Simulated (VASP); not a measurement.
Crystal: Ba.

```
Ba
1.0
     0.00000    3.16000    3.16000
     3.16000    0.00000    3.16000
     3.16000    3.16000    0.00000
Ba
1
Direct
  0.00000 0.00000 0.00000
```

This isn't the form of Ba at room conditions, which is bcc.

- Program: VASP 6.6.1
- Task: relaxation of cell and atoms
- Functional: r2SCAN
- Dispersion: D3(BJ)
- Potentials or basis: VASP PAW PBE potentials, release 64 (Ba_sv)
- Cutoff: 550 eV
- k mesh: 7 × 7 × 7
- Occupations: fermi-dirac, width 0.05 eV
- Spin: no spin polarisation

At the start: pressure 0.4 GPa; volume 63.11 Å³/atom.

**Question.** How do energy, volume and symmetry change on relaxing?

**Answer.** Over 3 steps the energy falls by 3.8 meV/atom and the volume is 66.14 Å³/atom (+4.8 %); space group Fm-3m (No. 225, to 0.1 Å) before and after.

The path:
```
step  energy change (eV)  largest force (eV/Å)  pressure (GPa)  volume (Å³)
   1              0.0000                0.0000            0.42        63.11
   2             -0.0029                0.0000            0.20        64.62
   3             -0.0038                0.0000           -0.01        66.14
```

Final structure:
```
Ba
1.0
     0.00000    3.20978    3.20978
     3.20978    0.00000    3.20978
     3.20978    3.20978    0.00000
Ba
1
Cartesian
  0.0000 0.0000 0.0000
```

Caveat: the PAW data sets were made with another functional, which shifts forces and pressure a little.

Time and hardware: the r2SCAN+D3(BJ) cell relaxation behind this took 5.8 min of wall time on one MPI rank of Intel Xeon 8259CL. Command: `mpirun -np 1 vasp_std > vasp.out`. The host was shared, so the time is rough.
